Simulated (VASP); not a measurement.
A run of VASP 6.6.1 is set up as follows.

Contents of INCAR:

```
  ALGO = Normal
  DIPOL = 0.5 0.5 0.374
  EDIFF = 1E-6
  ENCUT = 400
  GGA_COMPAT = False
  IDIPOL = 3
  ISIF = 2
  ISMEAR = 0
  LASPH = True
  LCHARG = True
  LDIPOL = True
  LELF = True
  LREAL = False
  LVACPOTAV = True
  LVHAR = True
  LWAVE = False
  NBANDS = 20
  NELM = 120
  NELMDL = -8
  PREC = Accurate
  SIGMA = 0.04
```

The input KPOINTS:

```
k-points
0
Gamma
  12 12 1
```

POSCAR

```
WS2
1.0
    3.1535652176      0.0000000000      0.0000000000
   -1.5767826088      2.7310675909      0.0000000000
    0.0000000000      0.0000000000     24.3400000000
S W
2 1
Direct
    0.6666666667      0.3333333333      0.3104824213
    0.6666666667      0.3333333333      0.4379605806
    0.3333333333      0.6666666667      0.3741636159
```

Potentials or basis: VASP PAW LDA potentials, release 64 (S, W_sv).

Launch:

```sh
$ cat potpaw_LDA.64/S/POTCAR potpaw_LDA.64/W_sv/POTCAR > POTCAR
$ mpirun -np 1 vasp_std > vasp.out
```

Task: What does it give for the largest force?

Result: 0.047 eV/Å.

Task: Estimate the band gap on the k mesh.

Result: 1.87 eV, direct.

Forces in eV/Å, atoms in the order of the input:
```
S    0.000  0.000 -0.046
S    0.000  0.000 -0.002
W    0.000  0.000  0.047
```

Caveat: spin-orbit coupling is left out, which moves the levels of the heavy elements.

Run time: the LDA single point behind this (3 atoms in its input) took 3.5 min on one MPI rank of AMD EPYC 7R13. The host was shared with other jobs.
